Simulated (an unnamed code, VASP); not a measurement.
## Ta in VASP and in the unnamed code

```xyz
6
Lattice="4.6415 0.0000 0.0000 -2.3208 4.0197 0.0000 0.0000 0.0000 20.7372" Properties=species:S:1:pos:R:3 pbc="T T T"
Ta    0.0000    1.3399    8.3012
Ta    0.0000    4.0197    9.0326
Ta    2.3208    2.6798    9.7771
Ta    0.0000    1.3399   10.9601
Ta    0.0000    4.0197   11.7046
Ta    2.3208    2.6798   12.4360
```

Alike in both runs: task single point; functional PBEsol; k mesh 9 × 9 × 1; occupations fermi-dirac, width 0.05 eV; no spin polarisation.

|  | VASP | unnamed code |
| --- | --- | --- |
| version | VASP 6.6.1 | unnamed code |
| potentials or method | VASP PAW PBE potentials, release 64 (Ta_pv) | PAW with the unnamed code's default frozen-core files, scalar-relativistic |
| plane-wave cutoff (eV) | 520 | 420 |
| valence electrons in the cell | 66 | 78 |

The unnamed code gave:

| Item | Value |
| --- | --- |
| rms of the force components (eV/Å) | 0.000 |

Q: Which values does VASP return?

A: rms of the force components (eV/Å): 0.005.

VASP's potentials were made for PBE, not for PBEsol. Atom by atom the forces differ by 0.004 eV/Å (rms over components). VASP's potentials hold 66 valence electrons a cell and the unnamed code's 78, so a difference there can come from the potentials and not from the codes.

Spin-orbit coupling is off throughout.

How long it took:

- unnamed code: 51 s of wall time on 2 threads of an Intel Xeon Platinum 8488C (Sapphire Rapids), started by `dft run input.yaml --threads 2 --pin off --max-ram 4096MiB --backend cpu --events-out ev --progress --plain --runs-dir out`.

Each run was timed once on a host shared with other jobs, which can slow it. A run may also have computed things that aren't shown. The unnamed code was a development build. These times show the scale of the cost.
